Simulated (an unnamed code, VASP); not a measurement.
**H in VASP and in the unnamed code**

INCAR

```
SYSTEM = H
  PREC = Accurate
  ENCUT = 1230
  EDIFF = 1E-7
  ISMEAR = -1
  SIGMA = 0.05
  LREAL = .False.
  LASPH = .True.
  NELM = 120
  ALGO = Normal
  ISIF = 3
  LWAVE = .False.
  LCHARG = .False.
  GGA = PE
  IVDW = 13
  IBRION = 2
  NSW = 60
  EDIFFG = -0.01
  GGA_COMPAT = .False.
  NELMIN = 4
```

Contents of KPOINTS:

```
regular mesh
0
Gamma
  11 11 11
  0 0 0
```

Contents of POSCAR:

```
H
1.0
   -1.6915344700      1.6915344700      2.0584739900
    1.6915344700     -1.6915344700      2.0584739900
    1.6915344700      1.6915344700     -2.0584739900
H
2
Direct
    0.0901377100      0.0901377100      0.0000000000
    0.9098622900      0.9098622900      0.0000000000
```

input.yaml

```yaml
crystal:
  lattice:
    - [-1.69153447, 1.69153447, 2.05847399]
    - [1.69153447, -1.69153447, 2.05847399]
    - [1.69153447, 1.69153447, -2.05847399]
  atoms:
    - { symbol: H, position: [0.09013771, 0.09013771, 0.0] }
    - { symbol: H, position: [0.90986229, 0.90986229, 0.0] }
hamiltonian:
  xc: pbe
  pseudopotentials: { kind: paw }
  dispersion: d4
kpoints:
  mp_grid: { grid: [11, 11, 11] }
scf:
  occupations: { method: fermi_dirac, width: 0.05 }
output:
  forces: true
  stress: true
  eigenvalues: true
relax:
  f_tol: 0.01
  max_steps: 40
  cell: { stress_tol: 0.05 }
```

Alike in both runs: task relaxation of cell and atoms; functional PBE; dispersion D4; k mesh 11 × 11 × 11; occupations fermi-dirac, width 0.05 eV; no spin polarisation.

```csv
,VASP,unnamed code
version,VASP 6.6.1,unnamed code
potentials or method,"VASP PAW PBE potentials, release 64 (H_h)",unnamed-code PAW
plane-wave cutoff (eV),1230,420
valence electrons in the cell,2,2
```

The unnamed code gave:

- gap on the k mesh at the Fermi level, each at its own relaxed structure (eV): 9.10
- relaxed volume (Å³/atom): 12.67
- relaxed length of the cell vector where the two differ most in proportion (Å): 3.239

Question: What did VASP give for the same quantities?

Answer: gap on the k mesh at the Fermi level, each at its own relaxed structure (eV): 8.97; relaxed volume (Å³/atom): 11.80; relaxed length of the cell vector where the two differ most in proportion (Å): 3.158.

One of these differences is far larger than is usual between the two programs; its cause wasn't traced.

Noted on the unnamed code's run: odd divisions of the mesh miss points on the zone boundary, where band edges often lie, so the gap on the mesh can be too wide; the plane-wave basis is chosen anew once the cell has moved, so the energies of steps on either side of that aren't comparable.

How long it took:

- unnamed code: 7.6 s of wall time on 2 threads of an Arm Neoverse V2, started by `dft run input.yaml --threads 2 --pin off --max-ram 5632MiB --backend cpu --events-out ev --progress --plain --runs-dir out`.

Each run was timed once on a host shared with other jobs, which can slow it. The unnamed code's time covers its whole relaxation, of 12 steps. The unnamed code was a development build. These times show the scale of the cost.
